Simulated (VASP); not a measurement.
A run of VASP 6.6.1 is set up as follows.

Contents of INCAR:

```
SYSTEM = SnSe
PREC = Accurate
ENCUT = 520
EDIFF = 1E-7
ISMEAR = -1
SIGMA = 0.05
LREAL = .FALSE.
LASPH = .TRUE.
NELM = 60
ALGO = Normal
ISIF = 2
LWAVE = .FALSE.
LCHARG = .TRUE.
GGA = PE
LELF = .TRUE.
LVHAR = .TRUE.
NBANDS = 50
```

KPOINTS

```
Automatic mesh
0
G
  3 6 6
  0 0 0
```

POSCAR

```
SnSe
1.0
   11.6439784321      0.0000000000      0.0000000000
    0.0000000000      4.2721777259      0.0000000000
    0.0000000000      0.0000000000      4.5474731880
Sn Se
4 4
Direct
    0.8770000000      0.7500000000      0.9090000000
    0.6230000000      0.2500000000      0.4090000000
    0.3770000000      0.7500000000      0.5910000000
    0.1230000000      0.2500000000      0.0910000000
    0.6430000000      0.7500000000      0.9840000000
    0.8570000000      0.2500000000      0.4840000000
    0.1430000000      0.7500000000      0.5160000000
    0.3570000000      0.2500000000      0.0160000000
```

Potentials or basis: VASP PAW PBE potentials, release 64 (Sn_d, Se).

Launch:

```bash
$ cat potpaw_PBE.64/Sn_d/POTCAR potpaw_PBE.64/Se/POTCAR > POTCAR
$ mpirun -np 1 vasp_std > vasp.out
```

Q: What does it give for the largest force?

A: 0.162 eV/Å.

Q: Estimate the band gap on the k mesh.

A: 0.58 eV (least direct gap 0.75 eV).

Q: Predict the pressure.

A: -0.6 GPa.

Stress tensor (GPa, compression positive):
```
 0.87  0.00  0.00
 0.00 -1.19  0.00
 0.00  0.00 -1.35
```

Caveat: semilocal functionals underestimate gaps, and a narrow one can read as zero; spin-orbit coupling is left out, which moves the levels of the heavy elements.

**Measured values to compare with.**

“Linear dichroism of the optical properties of SnS and SnSe van der Waals crystals”, 2024, arxiv:2409.17412 reports, for a bulk crystal of SnSe at 300 K: band gap 0.89 eV (indirect).

A measured gap of SnSe is 0.89 eV (indirect; 300 K; “Linear dichroism of the optical properties of SnS and SnSe van der Waals crystals”, 2024, arxiv:2409.17412); the calculated 0.58 eV misses it by -0.31 eV. 2 values of this kind are on record (0.89 to 0.99 eV); this one was drawn at random. Spin-orbit coupling on Se, Sn is left out. The value is that of PBE on a finite k mesh, which can miss the band edges, without temperature or zero-point motion. Semilocal functionals fall short of measured gaps as a rule.

Run time: a run of the PBE single point behind this (8 atoms in its input) needed 5 min (wall time) on one MPI rank of Intel Xeon Platinum 8488C (Sapphire Rapids). The host was shared, so the time is rough.
